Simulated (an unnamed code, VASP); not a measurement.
**Two plane-wave programs on Ti3Sn**

```
Ti Sn
1.0
     4.15693    0.00000    0.00000
     0.00000    4.15693    0.00000
     0.00000    0.00000    4.15693
Ti Sn
3 1
Direct
  0.49516 0.50243 0.01196
  0.49691 0.98812 0.51474
  0.00391 0.50664 0.51247
  0.99537 0.99203 0.01763
```

Alike in both runs: task single point; functional LDA; k mesh 4 × 4 × 4; occupations fermi-dirac, width 0.05 eV; no spin polarisation.

|  | VASP | unnamed code |
| --- | --- | --- |
| version | VASP 6.6.1 | unnamed code |
| potentials or method | VASP PAW LDA potentials, release 64 (Ti_sv, Sn_d) | plane waves, PAW |
| plane-wave cutoff (eV) | 520 | 420 |
| valence electrons in the cell | 50 | 50 |

```tsv
	VASP	unnamed code	unnamed code less VASP
rms of the force components (eV/Å)	0.172	0.170	-0.0012
```

LDA's correlation is that of Perdew and Zunger in VASP and of Perdew and Wang (1992) in the unnamed code. Atom by atom the forces differ by 0.001 eV/Å (rms over components).

The k mesh is coarse, so the values compare programs but aren't converged.
